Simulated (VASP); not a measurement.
Set up this calculation in VASP 6.6.1, as the native input.

- Task: single point
- Functional: PBE
- Potentials or basis: VASP PAW PBE potentials, release 64 (Sn_d)
- Cutoff: 520 eV
- k mesh: 14 × 14 × 14
- Occupations: fermi-dirac, width 0.03 eV
- Spin: no spin polarisation
- Dipole correction: no
- Further INCAR settings: ALGO = Normal; EDIFF = 1e-06; NBANDS = 13

The structure of Sn lies in POSCAR:

```
Sn
1.0
    3.0877013286      0.0617540266      0.0617540266
    0.0617540266      3.0877013286      0.0617540266
    0.0617540266      0.0617540266      3.0877013286
Sn
1
Direct
    0.0000000000      0.0000000000      0.0000000000
```

This cell differs from its parent crystal: equal xy, yz and zx shear strains of +4 %.

These files were run (other wordings do the same):

INCAR

```
SYSTEM = Sn
  PREC = Accurate
  ENCUT = 520
  EDIFF = 1E-6
  ISMEAR = -1
  SIGMA = 0.03
  LREAL = .FALSE.
  LASPH = .TRUE.
  NELM = 60
  ALGO = Normal
  ISIF = 2
  LWAVE = .FALSE.
  LCHARG = .TRUE.
  GGA = PE
  LELF = .TRUE.
  LVHAR = .TRUE.
  NBANDS = 13
```

KPOINTS

```
Automatic mesh
0
G
  14 14 14
  0 0 0
```

Potentials or basis: VASP PAW PBE potentials, release 64 (Sn_d).

Run with:

```bash
$ cat potpaw_PBE.64/Sn_d/POTCAR > POTCAR
$ mpirun -np 1 vasp_std > vasp.out
```

It gave:

```yaml
Pressure: 0.1 GPa
Band_gap_on_the_k_mesh: zero (bands 7 and 8 overlap by 7.05 eV)
```

Caveat: the cell differs from its parent crystal (equal xy, yz and zx shear strains of +4 %); spin-orbit coupling is left out, which moves the levels of the heavy elements.

Run time: 27 s on 1 thread of Intel(R) Xeon(R) Platinum 8488C (Sapphire Rapids) (shared host), peak memory 0.21 GiB.
